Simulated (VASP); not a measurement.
# AlPCl2 in VASP: notebook

Runs on AlPCl2. Level: PBE+D3(BJ). Tasks: single point.

Program: VASP 6.6.1. These are calculated values, not measurements. Logs are shortened: lines on timing, memory, paths and dates and some standing lists are left out, and cuts for length are marked.

## 1. The cell of the first run

The cell holds a slab with vacuum, 4 atoms: a = 3.982 Å, b = 3.982 Å, c = 33.960 Å, α = 90.00°, β = 90.00°, γ = 120.00°.

## 2. Single point, PBE+D3(BJ)

Contents of INCAR:

```
SYSTEM = AlPCl2
PREC = Accurate ; ENCUT = 400
EDIFF = 1E-6 ; ISMEAR = 0
SIGMA = 0.02 ; LREAL = .False.
LASPH = .True. ; NELM = 120
ALGO = Normal ; ISIF = 2
LWAVE = .False. ; LCHARG = .True.
LDIPOL = .True. ; IDIPOL = 3
DIPOL = 0.5 0.5 0.472 ; GGA = PE
IVDW = 12 ; LELF = .True.
LVHAR = .True. ; LVACPOTAV = .True.
NBANDS = 19 ; GGA_COMPAT = .False.
NELMDL = -8
```

Contents of KPOINTS:

```
regular mesh
0
Gamma
  9 9 1
  0 0 0
```

Contents of POSCAR:

```
AlPCl2
1.0
    3.9820000000      0.0000000000      0.0000000000
   -1.9910000000      3.4485131579      0.0000000000
    0.0000000000      0.0000000000     33.9600000000
Al P Cl
1 1 2
Direct
    0.3333333333      0.6666666667      0.4830936174
    0.6666666667      0.3333333333      0.4608849186
    0.3333333333      0.6666666667      0.5437859067
    0.6666666667      0.3333333333      0.4009413837
```

Potentials or basis: VASP PAW PBE potentials, release 64 (Al, P, Cl).

Launch:

```
cat potpaw_PBE.64/Al/POTCAR potpaw_PBE.64/P/POTCAR potpaw_PBE.64/Cl/POTCAR > POTCAR
mpirun -np 1 vasp_std > vasp.out
```

OUTCAR:

```text
SYSTEM = AlPCl2
   PREC = Accurate
   ENCUT = 400
   EDIFF = 1E-6
   ISMEAR = 0
   LREAL = .False.
   LASPH = .True.
   NELM = 120
   ISIF = 2
   GGA = PE
   IVDW = 12
   NELMDL = -8
 IVDW          = 12

 ion  position               nearest neighbor table
   1  0.333  0.667  0.483-   3 2.06   2 2.42   2 2.42   2 2.42
   2  0.667  0.333  0.461-   4 2.04   1 2.42   1 2.42   1 2.42
   3  0.333  0.667  0.544-   1 2.06
   4  0.667  0.333  0.401-   2 2.04

  LATTYP: Found a hexagonal cell.
 ALAT       =     3.9820000000
 C/A-ratio  =     8.5283776996

  Lattice vectors:

 A1 = (   3.9820000000,   0.0000000000,   0.0000000000)
 A2 = (  -1.9910000000,   3.4485131579,   0.0000000000)
 A3 = (   0.0000000000,   0.0000000000,  33.9600000000)

Analysis of symmetry for initial positions (statically):
=====================================================================
 Subroutine PRICEL returns:
 Original cell was already a primitive cell.

 Routine SETGRP: Setting up the symmetry group for a
 hexagonal supercell.

 Subroutine GETGRP returns: Found  6 space group operations
 (whereof  6 operations were pure point group operations)
 out of a pool of 24 trial point group operations.

The static configuration has the point symmetry C_3v.

Analysis of symmetry for dynamics (positions and initial velocities):
=====================================================================
 Subroutine PRICEL returns:
 Original cell was already a primitive cell.

 Routine SETGRP: Setting up the symmetry group for a
 hexagonal supercell.

 Subroutine GETGRP returns: Found  6 space group operations
 (whereof  6 operations were pure point group operations)
 out of a pool of 24 trial point group operations.

The dynamic configuration has the point symmetry C_3v.

 Subroutine INISYM returns: Found  6 space group operations
 (whereof  6 operations are pure point group operations),
 and found     1 'primitive' translations

----------------------------------------------------------------------------------------

                                     Primitive cell

  volume of cell :     466.3380

  direct lattice vectors                    reciprocal lattice vectors
     3.982000000  0.000000000  0.000000000     0.251130085  0.144990022  0.000000000
    -1.991000000  3.448513158  0.000000000     0.000000000  0.289980045  0.000000000
     0.000000000  0.000000000 33.960000000     0.000000000  0.000000000  0.029446408

  length of vectors
     3.982000000  3.982000000 33.960000000     0.289980045  0.289980045  0.029446408

  position of ions in fractional coordinates (direct lattice)
     0.333333333  0.666666667  0.483093617
     0.666666667  0.333333333  0.460884919
     0.333333333  0.666666667  0.543785907
     0.666666667  0.333333333  0.400941384

  ion indices of the primitive-cell ions
   primitive index   ion index
                 1           1
                 2           2
                 3           3
                 4           4

----------------------------------------------------------------------------------------

 KPOINTS: regular mesh

Automatic generation of k-mesh.
 Grid dimensions read from file:
 generate k-points for:    9    9    1

 Generating k-lattice:

  Cartesian coordinates                     Fractional coordinates (reciprocal lattice)
     0.027903343  0.016110002  0.000000000     0.111111111  0.000000000  0.000000000
     0.000000000  0.032220005  0.000000000     0.000000000  0.111111111  0.000000000
     0.000000000  0.000000000  0.029446408     0.000000000  0.000000000  1.000000000

  Length of vectors
     0.032220005  0.032220005  0.029446408

  Shift w.r.t. Gamma in fractional coordinates (k-lattice)
     0.000000000  0.000000000  0.000000000

 Subroutine IBZKPT returns following result:
 ===========================================

 Found     12 irreducible k-points:

 Following reciprocal coordinates:
            Coordinates               Weight
  0.000000  0.000000  0.000000      1.000000
  0.111111  0.000000  0.000000      6.000000
  0.222222  0.000000  0.000000      6.000000
  0.333333  0.000000  0.000000      6.000000
  0.444444  0.000000  0.000000      6.000000
  0.111111  0.111111  0.000000      6.000000
  0.222222  0.111111  0.000000     12.000000
  0.333333  0.111111  0.000000     12.000000
  0.444444  0.111111  0.000000      6.000000
  0.222222  0.222222  0.000000      6.000000
  0.333333  0.222222  0.000000     12.000000
  0.333333  0.333333  0.000000      2.000000
   k-points           NKPTS =     12   k-points in BZ     NKDIM =     12   number of bands    NBANDS=     19
   number of dos      NEDOS =    301   number of ions     NIONS =      4
   total plane-waves  NPLWV = 175616
   dimension x,y,z NGX =    28 NGY =   28 NGZ =  224
   dimension x,y,z NGXF=    56 NGYF=   56 NGZF=  448
   ions per type =               1   1   2
   NGX,Y,Z   is equivalent  to a cutoff of  11.69, 11.69, 10.97 a.u.
   NGXF,Y,Z  is equivalent  to a cutoff of  23.38, 23.38, 21.93 a.u.
 SYSTEM =  AlPCl2
   PREC   = accura    normal or accurate (medium, high low for compatibility)
   ISTART =      0    job   : 0-new  1-cont  2-samecut
   ICHARG =      2    charge: 1-file 2-atom 10-const
   ISPIN  =      1    spin polarized calculation?
   LNONCOLLINEAR =      F non collinear calculations
   LSORBIT =      F    spin-orbit coupling
   LASPH  =      T    aspherical Exc in radial PAW
   ENCUT  =  400.0 eV  29.40 Ry    5.42 a.u.   6.49  6.49 55.38*2*pi/ulx,y,z
   NELM   =    120;   NELMIN=  2; NELMDL= -8     # of ELM steps
   EDIFF  = 0.1E-05   stopping-criterion for ELM
   LREAL  =      F    real-space projection
   EDIFFG = 0.1E-04   stopping-criterion for IOM
   NSW    =      0    number of steps for IOM
   IBRION =     -1    ionic relax: 0-MD 1-quasi-New 2-CG
   NFREE  =      0    steps in history (QN), initial steepest desc. (CG)
   ISIF   =      2    stress and relaxation
   ISYM   =      2    0-nonsym 1-usesym 2-fastsym
   POTIM  = 0.5000    time-step for ionic-motion
   TEBEG  =    0.0;   TEEND  =   0.0 temperature during run
   PSTRESS=    0.0 pullay stress
   NELECT =      22.0000    total number of electrons
   NUPDOWN=      -1.0000    fix difference up-down
   EMIN   =  10.00;   EMAX   =-10.00  energy-range for DOS
   EFERMI =   0.00;   METHOD = LEGACY
   ISMEAR =     0;   SIGMA  =   0.02  broadening in eV -4-tet -1-fermi 0-gaus
   EFERMI_NEDOS =   21; number of points for ismear=-14 and -15
   IALGO  =     38    algorithm
   IMIX   =      4    mixing-type and parameters
     AMIX     =   0.40;   BMIX     =  1.00
     AMIX_MAG =   1.60;   BMIX_MAG =  1.00
  volume/ion in A,a.u.               =     116.58       786.75
  Fermi-wavevector in a.u.,A,eV,Ry     =   0.591537  1.117843  4.760901  0.349916
  Thomas-Fermi vector in A             =   1.640004
   LORBIT       =      0    0 simple, 1 ext, 2 COOP (PROOUT), +10 PAW based schemes
   GGA     = PE    functional components
   LHFCALC =     F    Hartree Fock is set to
   AEXX    =    0.0000 exact exchange contribution
   IVDW    =    12    specifies the selected vdW correction
   LEPSILON=     F    determine dielectric tensor
   LRPA    =     F    only Hartree local field effects (RPA)
 non-spin polarized calculation
 Gauss-broadening in eV      SIGMA  =   0.02
  energy-cutoff  :      400.00
  volume of cell :      466.34
 maximum number of plane-waves:      8541
 NGX is ok and might be reduce to    28
   NGX = 13   NGY = 13   NGZ =111

 dipolmoment           0.000000      0.000000     -0.000001 electrons x Angstroem

 number of electron      22.0000005 magnetization

 dipolmoment           0.000000      0.000000      0.092314 electrons x Angstroem

 Free energy of the ion-electron system (eV)
  ---------------------------------------------------
  ext. energy  EPLUGINS =         0.00000000
  ---------------------------------------------------
  free energy    TOTEN  =       -16.09762175 eV

  energy without entropy =      -16.09762175  energy(sigma->0) =      -16.09762175

 E-fermi :  -4.5188     XC(G=0):  -2.0649

 val. band max:       -4.6813256714   @ k =   0.0000   0.0000   0.0000
 cond. band min:      -2.7842453915   @ k =   0.0000   0.0000   0.0000
 fundamental gap:      1.8970802800
 Fermi energy:        -4.5188174321

 k-point     1 :       0.0000    0.0000    0.0000
  band No.  band energies     occupation
      1     -20.6052      2.00000
      2     -18.9140      2.00000
      3     -14.9401      2.00000
      4     -10.0701      2.00000
      5      -7.8826      2.00000
      6      -7.5184      2.00000
[... 11 lines left out ...]
     18       1.7850      0.00000
     19       1.9019      0.00000

 k-point     2 :       0.1111    0.0000    0.0000
  band No.  band energies     occupation
      1     -20.5856      2.00000
      2     -18.8939      2.00000
      3     -14.8670      2.00000
      4     -10.0473      2.00000
      5      -7.9190      2.00000
      6      -7.7661      2.00000
[... 11 lines left out ...]
     18       1.8681      0.00000
     19       2.0813      0.00000

 k-point     3 :       0.2222    0.0000    0.0000
  band No.  band energies     occupation
      1     -20.5353      2.00000
      2     -18.8423      2.00000
      3     -14.6640      2.00000
      4     -10.0019      2.00000
      5      -8.4380      2.00000
      6      -7.9554      2.00000
[... 11 lines left out ...]
     18       2.0086      0.00000
     19       2.5672      0.00000

 k-point     4 :       0.3333    0.0000    0.0000
  band No.  band energies     occupation
      1     -20.4770      2.00000
      2     -18.7823      2.00000
      3     -14.3914      2.00000
      4     -10.0217      2.00000
      5      -9.0666      2.00000
      6      -8.0944      2.00000
[... 143 lines left out ...]
     18       3.1916      0.00000
     19       3.6870      0.00000

 k-point    11 :       0.3333    0.2222    0.0000
  band No.  band energies     occupation
      1     -20.4216      2.00000
      2     -18.7251      2.00000
      3     -14.0860      2.00000
      4     -10.0465      2.00000
      5      -9.2570      2.00000
      6      -8.6500      2.00000
[... 11 lines left out ...]
     18       3.9846      0.00000
     19       4.2464      0.00000

 k-point    12 :       0.3333    0.3333    0.0000
  band No.  band energies     occupation
      1     -20.4113      2.00000
      2     -18.7145      2.00000
      3     -14.0244      2.00000
      4      -9.9880      2.00000
      5      -9.2472      2.00000
      6      -8.9060      2.00000
[... 11 lines left out ...]
     18       4.1296      0.00000
     19       4.2530      0.00000

------------------------ aborting loop because EDIFF is reached ----------------------------------------

 Edisp (eV)   -0.65710

 E8    (eV) :    -0.2647

  FORCE on cell =-STRESS in cart. coord.  units (eV):
  Direction    XX          YY          ZZ          XY          YZ          ZX
  --------------------------------------------------------------------------------------
  -------------------------------------------------------------------------------------
  Total      -0.80324    -0.80324     2.55455     0.00000    -0.00000    -0.00000
  in kB      -2.75964    -2.75964     8.77657     0.00000    -0.00000    -0.00000
  external pressure =        1.09 kB  Pullay stress =        0.00 kB

 VOLUME and BASIS-vectors are now :
 -----------------------------------------------------------------------------
  energy-cutoff  :      400.00
  volume of cell :      466.34
      direct lattice vectors                 reciprocal lattice vectors
     3.982000000  0.000000000  0.000000000     0.251130085  0.144990022  0.000000000
    -1.991000000  3.448513158  0.000000000     0.000000000  0.289980045  0.000000000
     0.000000000  0.000000000 33.960000000     0.000000000  0.000000000  0.029446408

 POSITION                                       TOTAL-FORCE (eV/Angst)
 -----------------------------------------------------------------------------------
     -0.00000      2.29901     16.40586         0.000000      0.000000     -0.570480
      1.99100      1.14950     15.65165        -0.000000     -0.000000      0.500470
     -0.00000      2.29901     18.46697        -0.000000      0.000000      0.653148
      1.99100      1.14950     13.61597         0.000000     -0.000000     -0.583138
 -----------------------------------------------------------------------------------
    total drift:                               -0.000000     -0.000000     -0.000765

  FREE ENERGIE OF THE ION-ELECTRON SYSTEM (eV)
  ---------------------------------------------------
  free  energy   TOTEN  =       -16.7547243998 eV

  energy  without entropy=      -16.7547243998  energy(sigma->0) =      -16.75472440

 vacuum level on the upper side and lower side of the slab         2.369         1.153
```

Wall time 2.5 min (1 thread of Intel Xeon 8481C, shared host); peak memory 0.47 GiB.

Results:

- Free energy: -16.7547 eV
- Largest force: 0.653 eV/Å
- Band gap on the k mesh: 1.90 eV
- Dispersion energy per atom: -0.164 eV

Forces on the atoms (eV/Å):
```
Al   0.000  0.000 -0.570
P    0.000  0.000  0.500
Cl   0.000  0.000  0.653
Cl   0.000  0.000 -0.583
```

## 3. Single point, PBE+D3(BJ)

This run uses another cell than the first one.

Contents of INCAR:

```
  ALGO = Normal
  DIPOL = 0.5 0.5 0.472
  EDIFF = 1E-6
  ENCUT = 400
  GGA = PE
  GGA_COMPAT = False
  IDIPOL = 3
  ISIF = 2
  ISMEAR = 0
  IVDW = 12
  LASPH = True
  LCHARG = True
  LDIPOL = True
  LELF = True
  LREAL = False
  LVACPOTAV = True
  LVHAR = True
  LWAVE = False
  NBANDS = 19
  NELM = 120
  NELMDL = -8
  PREC = Accurate
  SIGMA = 0.02
```

Contents of KPOINTS:

```
k-points
0
Gamma
  9 9 1
```

Edit POSCAR of step 2 so:

```diff
@@ -2,4 +2,4 @@
 1.0
-    3.9820000000      0.0000000000      0.0000000000
-   -1.9910000000      3.4485131579      0.0000000000
+    3.9300000000      0.0000000000      0.0000000000
+   -1.9650000000      3.4034798369      0.0000000000
     0.0000000000      0.0000000000     33.9600000000
```

Potentials or basis: VASP PAW PBE potentials, release 64 (Al, P, Cl).

Launch:

```
cat potpaw_PBE.64/Al/POTCAR potpaw_PBE.64/P/POTCAR potpaw_PBE.64/Cl/POTCAR > POTCAR
mpirun -np 1 vasp_std > vasp.out
```

It took 1.8 min on 1 thread of Intel Xeon 8481C, shared host; peak memory 0.47 GiB.

The run converged. Its results:

- Free energy: -16.7646 eV
- Largest force: 0.651 eV/Å
- Band gap on the k mesh: 1.89 eV
- Dispersion energy per atom: -0.170 eV

Forces on the atoms (eV/Å):
```
Al   0.000  0.000 -0.434
P    0.000  0.000  0.357
Cl   0.000  0.000  0.651
Cl   0.000  0.000 -0.575
```

Levels at points of the mesh, in eV from the valence-band top:
```csv
k point,band 8,band 9,band 10,band 11,band 12,band 13,band 14,band 15
"(0.00, 0.00, 0.00)",-1.32,-1.32,0.00,0.00,1.89,3.44,4.91,4.91
```
